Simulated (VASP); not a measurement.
# CO (P2_1) in VASP: single point with PBEsol

Aim: the single point of CO with PBEsol.

Everything below comes from runs of VASP 6.6.1. Logs are shortened: lines on timing, memory, paths and dates and some standing lists are left out, and cuts for length are marked.

### 1 The cell of the first run

The structure is monoclinic, space group P2_1 (No. 4). The conventional cell has a = 5.953 Å, b = 5.953 Å, c = 12.905 Å, α = 90.00°, β = 90.00°, γ = 90.00°. Within 1.5 Å of C (site symmetry 1) lie 1 O at 1.13 Å. Within 1.5 Å of C (site symmetry 1) lie 1 O at 1.13 Å. C (site symmetry 1) has 1 O at 1.13 Å within 1.5 Å. C (site symmetry 1) has 1 O at 1.13 Å within 1.5 Å. Within 1.5 Å of O (site symmetry 1) lie 1 C at 1.13 Å. O (site symmetry 1) has 1 C at 1.13 Å within 1.5 Å. Within 1.5 Å of O (site symmetry 1) lie 1 C at 1.13 Å. Within 1.5 Å of O (site symmetry 1) lie 1 C at 1.13 Å.

### 2 Single point, PBEsol (the distance across one plane changed)

The input, INCAR:

```
ALGO = Normal
EDIFF = 1E-7
ENCUT = 520
GGA = PS
ISIF = 2
ISMEAR = 0
LASPH = T
LCHARG = T
LELF = T
LREAL = Auto
LVHAR = T
LWAVE = F
NBANDS = 54
NELM = 60
PREC = Accurate
SIGMA = 0.05
```

The input, KPOINTS:

```
k-points
0
Gamma
  4 4 2
```

The input, POSCAR:

```
CO
1.0
    0.0000000000     -5.9526445718      0.0000000000
    0.0000000000      0.0000000000     -5.9526445718
   12.9052891436      0.0000000000      0.0000000000
C O
8 8
Direct
    0.0353513179      0.0353513179      0.3296361322
    0.0353513179      0.0353513179      0.7908923276
    0.9646486821      0.5353513179      0.1316200633
    0.9646486821      0.5353513179      0.5928762588
    0.4646486821      0.9646486821      0.0990080344
    0.4646486821      0.9646486821      0.5602642299
    0.5353513179      0.4646486821      0.8235043565
    0.5353513179      0.4646486821      0.3622481610
    0.9254882259      0.9254882259      0.8415673595
    0.9254882259      0.9254882259      0.3803111640
    0.0745117741      0.4254882259      0.0809450315
    0.0745117741      0.4254882259      0.5422012269
    0.5745117741      0.0745117741      0.1496830663
    0.5745117741      0.0745117741      0.6109392617
    0.4254882259      0.5745117741      0.3115731292
    0.4254882259      0.5745117741      0.7728293247
```

Potentials or basis: VASP PAW PBE potentials, release 64 (C, O).

On the command line:

```console
$ cat potpaw_PBE.64/C/POTCAR potpaw_PBE.64/O/POTCAR > POTCAR
$ mpirun -np 1 vasp_std > vasp.out
```

OUTCAR:

```text
EDIFF = 1E-7
   ENCUT = 520
   GGA = PS
   ISIF = 2
   ISMEAR = 0
   LASPH = T
   LREAL = Auto
   NELM = 60
   PREC = Accurate

 ion  position               nearest neighbor table
   1  0.035  0.035  0.330-  10 1.13
   2  0.035  0.035  0.791-   9 1.13
   3  0.965  0.535  0.132-  11 1.13
   4  0.965  0.535  0.593-  12 1.13
   5  0.465  0.965  0.099-  13 1.13
   6  0.465  0.965  0.560-  14 1.13
[... 8 lines left out ...]
  15  0.425  0.575  0.312-   8 1.13
  16  0.425  0.575  0.773-   7 1.13

  LATTYP: Found a simple tetragonal cell.
 ALAT       =     5.9526445718
 C/A-ratio  =     2.1679925599

  Lattice vectors:

 A1 = (   0.0000000000,  -5.9526445718,   0.0000000000)
 A2 = (   0.0000000000,   0.0000000000,  -5.9526445718)
 A3 = (  12.9052891436,   0.0000000000,   0.0000000000)

Analysis of symmetry for initial positions (statically):
=====================================================================
 Subroutine PRICEL returns:
 Original cell was already a primitive cell.

 Routine SETGRP: Setting up the symmetry group for a
 simple tetragonal supercell.

 Subroutine GETGRP returns: Found  2 space group operations
 (whereof  1 operations were pure point group operations)
 out of a pool of 16 trial point group operations.

The static configuration has the point symmetry C_1 .
 The point group associated with its full space group is C_2 .

Analysis of symmetry for dynamics (positions and initial velocities):
=====================================================================
 Subroutine PRICEL returns:
 Original cell was already a primitive cell.

 Routine SETGRP: Setting up the symmetry group for a
 simple tetragonal supercell.

 Subroutine GETGRP returns: Found  2 space group operations
 (whereof  1 operations were pure point group operations)
 out of a pool of 16 trial point group operations.

The dynamic configuration has the point symmetry C_1 .
 The point group associated with its full space group is C_2 .

 Subroutine INISYM returns: Found  2 space group operations
 (whereof  1 operations are pure point group operations),
 and found     1 'primitive' translations

----------------------------------------------------------------------------------------

                                     Primitive cell

  volume of cell :     457.2857

  direct lattice vectors                    reciprocal lattice vectors
     0.000000000 -5.952644572  0.000000000     0.000000000 -0.167992560  0.000000000
     0.000000000  0.000000000 -5.952644572     0.000000000  0.000000000 -0.167992560
    12.905289144  0.000000000  0.000000000     0.077487609  0.000000000  0.000000000

  length of vectors
     5.952644572  5.952644572 12.905289144     0.167992560  0.167992560  0.077487609

  position of ions in fractional coordinates (direct lattice)
     0.035351318  0.035351318  0.329636132
     0.035351318  0.035351318  0.790892328
     0.964648682  0.535351318  0.131620063
     0.964648682  0.535351318  0.592876259
     0.464648682  0.964648682  0.099008034
     0.464648682  0.964648682  0.560264230
[... 8 lines left out ...]
     0.425488226  0.574511774  0.311573129
     0.425488226  0.574511774  0.772829325

  ion indices of the primitive-cell ions
   primitive index   ion index
                 1           1
                 2           2
                 3           3
                 4           4
                 5           5
                 6           6
[... 8 lines left out ...]
                15          15
                16          16

----------------------------------------------------------------------------------------

 KPOINTS: k-points

Automatic generation of k-mesh.
 Grid dimensions read from file:
 generate k-points for:    4    4    2

 Generating k-lattice:

  Cartesian coordinates                     Fractional coordinates (reciprocal lattice)
     0.000000000 -0.041998140  0.000000000     0.250000000  0.000000000  0.000000000
     0.000000000  0.000000000 -0.041998140     0.000000000  0.250000000  0.000000000
     0.038743805  0.000000000  0.000000000     0.000000000  0.000000000  0.500000000

  Length of vectors
     0.041998140  0.041998140  0.038743805

  Shift w.r.t. Gamma in fractional coordinates (k-lattice)
     0.000000000  0.000000000  0.000000000

 Subroutine IBZKPT returns following result:
 ===========================================

 Found     18 irreducible k-points:

 Following reciprocal coordinates:
            Coordinates               Weight
  0.000000  0.000000  0.000000      1.000000
  0.250000  0.000000  0.000000      2.000000
  0.000000  0.250000  0.000000      2.000000
  0.500000  0.000000  0.000000      1.000000
  0.000000  0.500000  0.000000      1.000000
  0.250000  0.250000  0.000000      4.000000
[... 10 lines left out ...]
 -0.250000  0.500000  0.500000      2.000000
  0.500000  0.500000  0.500000      1.000000
   k-points           NKPTS =     18   k-points in BZ     NKDIM =     18   number of bands    NBANDS=     54
   number of dos      NEDOS =    301   number of ions     NIONS =     16
   total plane-waves  NPLWV = 221184
   dimension x,y,z NGX =    48 NGY =   48 NGZ =   96
   dimension x,y,z NGXF=    96 NGYF=   96 NGZF=  192
   ions per type =               8   8
   NGX,Y,Z   is equivalent  to a cutoff of  13.41, 13.41, 12.37 a.u.
   NGXF,Y,Z  is equivalent  to a cutoff of  26.81, 26.81, 24.73 a.u.
 SYSTEM =  unknown system
   PREC   = accura    normal or accurate (medium, high low for compatibility)
   ISTART =      0    job   : 0-new  1-cont  2-samecut
   ICHARG =      2    charge: 1-file 2-atom 10-const
   ISPIN  =      1    spin polarized calculation?
   LNONCOLLINEAR =      F non collinear calculations
   LSORBIT =      F    spin-orbit coupling
   LASPH  =      T    aspherical Exc in radial PAW
   ENCUT  =  520.0 eV  38.22 Ry    6.18 a.u.  11.07 11.07 24.00*2*pi/ulx,y,z
   NELM   =     60;   NELMIN=  2; NELMDL= -5     # of ELM steps
   EDIFF  = 0.1E-06   stopping-criterion for ELM
   LREAL  =      T    real-space projection
   EDIFFG = 0.1E-05   stopping-criterion for IOM
   NSW    =      0    number of steps for IOM
   IBRION =     -1    ionic relax: 0-MD 1-quasi-New 2-CG
   NFREE  =      0    steps in history (QN), initial steepest desc. (CG)
   ISIF   =      2    stress and relaxation
   ISYM   =      2    0-nonsym 1-usesym 2-fastsym
   POTIM  = 0.5000    time-step for ionic-motion
   TEBEG  =    0.0;   TEEND  =   0.0 temperature during run
   PSTRESS=    0.0 pullay stress
   NELECT =      80.0000    total number of electrons
   NUPDOWN=      -1.0000    fix difference up-down
   EMIN   =  10.00;   EMAX   =-10.00  energy-range for DOS
   EFERMI =   0.00;   METHOD = LEGACY
   ISMEAR =     0;   SIGMA  =   0.05  broadening in eV -4-tet -1-fermi 0-gaus
   EFERMI_NEDOS =   21; number of points for ismear=-14 and -15
   IALGO  =     38    algorithm
   IMIX   =      4    mixing-type and parameters
     AMIX     =   0.40;   BMIX     =  1.00
     AMIX_MAG =   1.60;   BMIX_MAG =  1.00
  volume/ion in A,a.u.               =      28.58       192.87
  Fermi-wavevector in a.u.,A,eV,Ry     =   0.915607  1.730246 11.406248  0.838336
  Thomas-Fermi vector in A             =   2.040367
   LORBIT       =      0    0 simple, 1 ext, 2 COOP (PROOUT), +10 PAW based schemes
   GGA     = PS    functional components
   LHFCALC =     F    Hartree Fock is set to
   AEXX    =    0.0000 exact exchange contribution
   IVDW    =     0    specifies the selected vdW correction
   LEPSILON=     F    determine dielectric tensor
   LRPA    =     F    only Hartree local field effects (RPA)
 non-spin polarized calculation
 Gauss-broadening in eV      SIGMA  =   0.05
  energy-cutoff  :      520.00
  volume of cell :      457.29
 maximum number of plane-waves:     12360
 NGX is ok and might be reduce to    48

 number of electron      79.9999985 magnetization

 Free energy of the ion-electron system (eV)
  ---------------------------------------------------
  ext. energy  EPLUGINS =         0.00000000
  ---------------------------------------------------
  free energy    TOTEN  =      -121.47487951 eV

  energy without entropy =     -121.47487951  energy(sigma->0) =     -121.47487951

 E-fermi :  -5.7062     XC(G=0):  -5.5895

 val. band max:       -6.0114390675   @ k =   0.0000   0.0000   0.0000
 cond. band min:       0.1710834384   @ k =   0.2500   0.0000   0.5000
 fundamental gap:      6.1825225059
 Fermi energy:        -5.7061558824

 k-point     1 :       0.0000    0.0000    0.0000
  band No.  band energies     occupation
      1     -26.5863      2.00000
      2     -26.5796      2.00000
      3     -26.5704      2.00000
      4     -26.5607      2.00000
      5     -26.5568      2.00000
      6     -26.5567      2.00000
[... 44 lines left out ...]
     51       0.8858      0.00000
     52       0.9882      0.00000

 k-point     2 :       0.2500    0.0000    0.0000
  band No.  band energies     occupation
      1     -26.5830      2.00000
      2     -26.5777      2.00000
      3     -26.5700      2.00000
      4     -26.5613      2.00000
      5     -26.5593      2.00000
      6     -26.5574      2.00000
[... 44 lines left out ...]
     51       0.8956      0.00000
     52       0.9074      0.00000

 k-point     3 :       0.0000    0.2500    0.0000
  band No.  band energies     occupation
      1     -26.5829      2.00000
      2     -26.5774      2.00000
      3     -26.5701      2.00000
      4     -26.5650      2.00000
      5     -26.5579      2.00000
      6     -26.5567      2.00000
[... 44 lines left out ...]
     51       0.9016      0.00000
     52       1.0069      0.00000
[... 716 lines left out ...]
 k-point    17 :      -0.2500    0.5000    0.5000
  band No.  band energies     occupation
      1     -26.5740      2.00000
      2     -26.5739      2.00000
      3     -26.5701      2.00000
      4     -26.5700      2.00000
      5     -26.5598      2.00000
      6     -26.5598      2.00000
[... 44 lines left out ...]
     51       0.9301      0.00000
     52       0.9350      0.00000

 k-point    18 :       0.5000    0.5000    0.5000
  band No.  band energies     occupation
      1     -26.5726      2.00000
      2     -26.5725      2.00000
      3     -26.5677      2.00000
      4     -26.5677      2.00000
      5     -26.5623      2.00000
      6     -26.5622      2.00000
[... 44 lines left out ...]
     51       0.9791      0.00000
     52       0.9834      0.00000
 [bands above 52 left out]

------------------------ aborting loop because EDIFF is reached ----------------------------------------

  FORCE on cell =-STRESS in cart. coord.  units (eV):
  Direction    XX          YY          ZZ          XY          YZ          ZX
  --------------------------------------------------------------------------------------
  -------------------------------------------------------------------------------------
  Total        2.8021284      2.8278891      2.8533460     -0.0410037      0.0000000      0.0000000
  in kB        9.8177276      9.9079844      9.9971769     -0.1436632      0.0000000      0.0000000
  external PRESSURE =       9.9076296 kB  Pullay stress =       0.0000000 kB

 VOLUME and BASIS-vectors are now :
 -----------------------------------------------------------------------------
  energy-cutoff  :      520.00
  volume of cell :      457.29
      direct lattice vectors                 reciprocal lattice vectors
     0.000000000 -5.952644572  0.000000000     0.000000000 -0.167992560  0.000000000
     0.000000000  0.000000000 -5.952644572     0.000000000  0.000000000 -0.167992560
    12.905289144  0.000000000  0.000000000     0.077487609  0.000000000  0.000000000

 POSITION                                       TOTAL-FORCE (eV/Angst)
 -----------------------------------------------------------------------------------
      4.25405     -0.21043     -0.21043        -0.604805     -0.602617     -0.603322
     10.20669     -0.21043     -0.21043        -0.576482     -0.584335     -0.592438
      1.69859     -5.74221     -3.18676         0.576482      0.584335     -0.592438
      7.65124     -5.74221     -3.18676         0.604805      0.602617     -0.603322
      1.27773     -2.76589     -5.74221        -0.613695      0.619606      0.621888
      7.23037     -2.76589     -5.74221        -0.597425      0.603880      0.603320
[... 8 lines left out ...]
      4.02094     -2.53278     -3.41986        -0.598295      0.596720     -0.597389
      9.97359     -2.53278     -3.41986        -0.604031      0.612066     -0.616641
 -----------------------------------------------------------------------------------
    total drift:                                0.000004     -0.000003      0.010184

  FREE ENERGIE OF THE ION-ELECTRON SYSTEM (eV)
  ---------------------------------------------------
  free  energy   TOTEN  =      -121.4748795074 eV

  energy  without entropy=     -121.4748795074  energy(sigma->0) =     -121.47487951
```

Wall time 21 min (1 thread of Intel Xeon 8481C, shared host); peak memory 0.62 GiB.

Results:

- Free energy: -121.4749 eV
- Pressure: 1.0 GPa
- Largest force: 1.071 eV/Å
- Band gap on the k mesh: 6.18 eV (least direct gap 6.20 eV)

Forces in eV/Å, atoms in the order of the input:
```
C   -0.605 -0.603 -0.603
C   -0.576 -0.584 -0.592
C    0.576  0.584 -0.592
C    0.605  0.603 -0.603
C   -0.614  0.620  0.622
C   -0.597  0.604  0.603
C    0.614 -0.620  0.622
C    0.597 -0.604  0.603
O    0.596  0.585  0.587
O    0.597  0.598  0.597
O   -0.596 -0.585  0.587
O   -0.597 -0.598  0.597
O    0.604 -0.612 -0.617
O    0.598 -0.597 -0.597
O   -0.598  0.597 -0.597
O   -0.604  0.612 -0.617
```

Caveat: the cell differs from its parent crystal (the distance across one plane changed); this functional lacks dispersion, which holds the molecules together, so the pressure and a relaxed volume are unreliable; the PAW data sets were made with another functional, which shifts forces and pressure a little; this functional lacks dispersion, which binds layers or chains, so the pressure and a relaxed spacing across them are unreliable. A k mesh can miss the band edges.
